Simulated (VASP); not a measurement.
# Mo (Im-3m) in VASP: single point with PBE

Aim: the single point of Mo with PBE.

All numbers are computed with VASP 6.6.1; they aren't measurements. Logs are shortened: lines on timing, memory, paths and dates and some standing lists are left out, and cuts for length are marked.

## (1) The cell of the first run

The structure is cubic, space group Im-3m (No. 229). Conventional cell: a = 3.160 Å, b = 3.160 Å, c = 3.160 Å, α = 90.00°, β = 90.00°, γ = 90.00°. Mo (site symmetry m-3m) has 14 Mo at 2.74 to 3.16 Å within 3.6 Å.

## (2) Single point, PBE

Input file INCAR:

```
  ALGO = Normal
  EDIFF = 1E-6
  ENCUT = 500
  GGA = PE
  GGA_COMPAT = F
  ISIF = 2
  ISMEAR = 0
  LASPH = T
  LCHARG = F
  LREAL = F
  LWAVE = F
  NBANDS = 13
  NELM = 120
  PREC = Accurate
  SIGMA = 0.1
```

Input file KPOINTS:

```
k-points
0
Gamma
  18 18 18
```

Input file POSCAR:

```
Mo
1.0
   -1.5802450012      1.5802450012      1.5802450012
    1.5802450012     -1.5802450012      1.5802450012
    1.5802450012      1.5802450012     -1.5802450012
Mo
1
Direct
    0.0000000000      0.0000000000      0.0000000000
```

Potentials or basis: VASP PAW PBE potentials, release 64 (Mo_sv).

On the command line:

```sh
> cat potpaw_PBE.64/Mo_sv/POTCAR > POTCAR
> mpirun -np 1 vasp_std > vasp.out
```

OUTCAR:

```text
EDIFF = 1E-6
   ENCUT = 500
   GGA = PE
   ISIF = 2
   ISMEAR = 0
   LASPH = T
   LREAL = F
   NELM = 120
   PREC = Accurate

 ion  position               nearest neighbor table
   1  0.000  0.000  0.000-

  LATTYP: Found a body centered cubic cell.
 ALAT       =     3.1604900024

  Lattice vectors:

 A1 = (  -1.5802450012,   1.5802450012,   1.5802450012)
 A2 = (   1.5802450012,  -1.5802450012,   1.5802450012)
 A3 = (   1.5802450012,   1.5802450012,  -1.5802450012)

Analysis of symmetry for initial positions (statically):
=====================================================================
 Subroutine PRICEL returns:
 Original cell was already a primitive cell.

 Routine SETGRP: Setting up the symmetry group for a
 body centered cubic supercell.

 Subroutine GETGRP returns: Found 48 space group operations
 (whereof 48 operations were pure point group operations)
 out of a pool of 48 trial point group operations.

The static configuration has the point symmetry O_h .

Analysis of symmetry for dynamics (positions and initial velocities):
=====================================================================
 Subroutine PRICEL returns:
 Original cell was already a primitive cell.

 Routine SETGRP: Setting up the symmetry group for a
 body centered cubic supercell.

 Subroutine GETGRP returns: Found 48 space group operations
 (whereof 48 operations were pure point group operations)
 out of a pool of 48 trial point group operations.

The dynamic configuration has the point symmetry O_h .

 Subroutine INISYM returns: Found 48 space group operations
 (whereof 48 operations are pure point group operations),
 and found     1 'primitive' translations

----------------------------------------------------------------------------------------

                                     Primitive cell

  volume of cell :      15.7846

  direct lattice vectors                    reciprocal lattice vectors
    -1.580245001  1.580245001  1.580245001     0.000000000  0.316406633  0.316406633
     1.580245001 -1.580245001  1.580245001     0.316406633  0.000000000  0.316406633
     1.580245001  1.580245001 -1.580245001     0.316406633  0.316406633  0.000000000

  length of vectors
     2.737064630  2.737064630  2.737064630     0.447466551  0.447466551  0.447466551

  position of ions in fractional coordinates (direct lattice)
     0.000000000  0.000000000  0.000000000

  ion indices of the primitive-cell ions
   primitive index   ion index
                 1           1

----------------------------------------------------------------------------------------
[... 82 lines left out ...]
   NUPDOWN=      -1.0000    fix difference up-down
   EMIN   =  10.00;   EMAX   =-10.00  energy-range for DOS
   EFERMI =   0.00;   METHOD = LEGACY
   ISMEAR =     0;   SIGMA  =   0.10  broadening in eV -4-tet -1-fermi 0-gaus
   EFERMI_NEDOS =   21; number of points for ismear=-14 and -15
   IALGO  =     38    algorithm
   IMIX   =      4    mixing-type and parameters
     AMIX     =   0.40;   BMIX     =  1.00
     AMIX_MAG =   1.60;   BMIX_MAG =  1.00
  volume/ion in A,a.u.               =      15.78       106.52
  Fermi-wavevector in a.u.,A,eV,Ry     =   1.572919  2.972386 33.661832  2.474075
  Thomas-Fermi vector in A             =   2.674281
   LORBIT       =      0    0 simple, 1 ext, 2 COOP (PROOUT), +10 PAW based schemes
   GGA     = PE    functional components
   LHFCALC =     F    Hartree Fock is set to
   AEXX    =    0.0000 exact exchange contribution
   IVDW    =     0    specifies the selected vdW correction
   LEPSILON=     F    determine dielectric tensor
   LRPA    =     F    only Hartree local field effects (RPA)
 non-spin polarized calculation
 Gauss-broadening in eV      SIGMA  =   0.10
  energy-cutoff  :      500.00
  volume of cell :       15.78
 maximum number of plane-waves:       418
   NGX =  9   NGY =  9   NGZ =  9

 number of electron      14.0000004 magnetization

 Free energy of the ion-electron system (eV)
  ---------------------------------------------------
  ext. energy  EPLUGINS =         0.00000000
  ---------------------------------------------------
  free energy    TOTEN  =       -10.93494888 eV

  energy without entropy =      -10.93229618  energy(sigma->0) =      -10.93362253

 E-fermi :  12.4549     XC(G=0): -13.3357

 val. band max:       12.4352801606   @ k =   0.3889   0.1111   0.0000
 cond. band min:      12.4586635547   @ k =  -0.3889   0.4444   0.2778
 fundamental gap:      0.0233833941
 Fermi energy:        12.4549011624

 k-point     1 :       0.0000    0.0000    0.0000
  band No.  band energies     occupation
      1     -48.8424      2.00000
      2     -22.1308      2.00000
      3     -22.1308      2.00000
      4     -22.1308      2.00000
      5       5.2339      2.00000
      6      11.0920      2.00000
      7      11.0920      2.00000
      8      11.0920      2.00000
      9      14.0818      0.00000
     10      14.0818      0.00000
     11      27.2545      0.00000
     12      27.2545      0.00000
     13      27.2545      0.00000
[... 354 lines left out ...]
  band No.  band energies     occupation
      1     -48.5879      2.00000
      2     -23.4040      2.00000
      3     -22.6019      2.00000
      4     -22.2006      2.00000
      5       7.5796      2.00000
      6       9.2364      2.00000
      7      12.4353      1.21859
      8      13.9819      0.00000
      9      15.1004      0.00000
     10      17.7562      0.00000
     11      24.0205      0.00000
     12      25.1817      0.00000
     13      29.3143      0.00000

 [... further k-points ...]

------------------------ aborting loop because EDIFF is reached ----------------------------------------

  FORCE on cell =-STRESS in cart. coord.  units (eV):
  Direction    XX          YY          ZZ          XY          YZ          ZX
  --------------------------------------------------------------------------------------
  -------------------------------------------------------------------------------------
  Total        0.0513698      0.0513698      0.0513698     -0.0000000     -0.0000000      0.0000000
  in kB        5.2141742      5.2141742      5.2141742     -0.0000000     -0.0000000      0.0000000
  external PRESSURE =       5.2141742 kB  Pullay stress =       0.0000000 kB

 VOLUME and BASIS-vectors are now :
 -----------------------------------------------------------------------------
  energy-cutoff  :      500.00
  volume of cell :       15.78
      direct lattice vectors                 reciprocal lattice vectors
    -1.580245001  1.580245001  1.580245001     0.000000000  0.316406633  0.316406633
     1.580245001 -1.580245001  1.580245001     0.316406633  0.000000000  0.316406633
     1.580245001  1.580245001 -1.580245001     0.316406633  0.316406633  0.000000000

 POSITION                                       TOTAL-FORCE (eV/Angst)
 -----------------------------------------------------------------------------------
      0.00000      0.00000      0.00000         0.000000      0.000000     -0.000000
 -----------------------------------------------------------------------------------
    total drift:                                0.000000     -0.000000      0.000000

  FREE ENERGIE OF THE ION-ELECTRON SYSTEM (eV)
  ---------------------------------------------------
  free  energy   TOTEN  =       -10.9349488815 eV

  energy  without entropy=      -10.9322961843  energy(sigma->0) =      -10.93362253
```

stdout:

```text
POSCAR found type information on POSCAR Mo
 POSCAR found :  1 types and       1 ions
 scaLAPACK will be used
 LDA part: xc-table for (Slater+PW92), standard interpolation
 POSCAR, INCAR and KPOINTS ok, starting setup
 FFT: planning ... GRIDC
 FFT: planning ... GRID_SOFT
 FFT: planning ... GRID
 WAVECAR not read
 entering main loop
```

Wall time 20 s (1 thread of Intel Xeon 8481C, shared host); peak memory 0.15 GiB.

What came out:

```
Free energy            : -10.9349 eV
Pressure               : 0.5 GPa
Band gap on the k mesh : zero (bands 7 and 8 overlap by 5.27 eV)
```

Levels at points of the mesh, in eV from the Fermi level:
```
           k point  band 3  band 4  band 5  band 6  band 7  band 8  band 9  band 10  band 11  band 12
(0.00, 0.00, 0.00)  -34.59  -34.59   -7.22   -1.36   -1.36   -1.36    1.63     1.63    14.80    14.80
(0.50, 0.00, 0.00)  -35.02  -34.60   -5.28   -3.37    1.57    1.65    2.27     4.66    11.48    11.92
(0.50, 0.50, 0.50)  -35.52  -35.52   -5.38   -5.38    3.91    3.91    3.91     8.97     8.97     8.97
```

The gap in the log of VASP goes by the Fermi energy; the results here count the filled bands.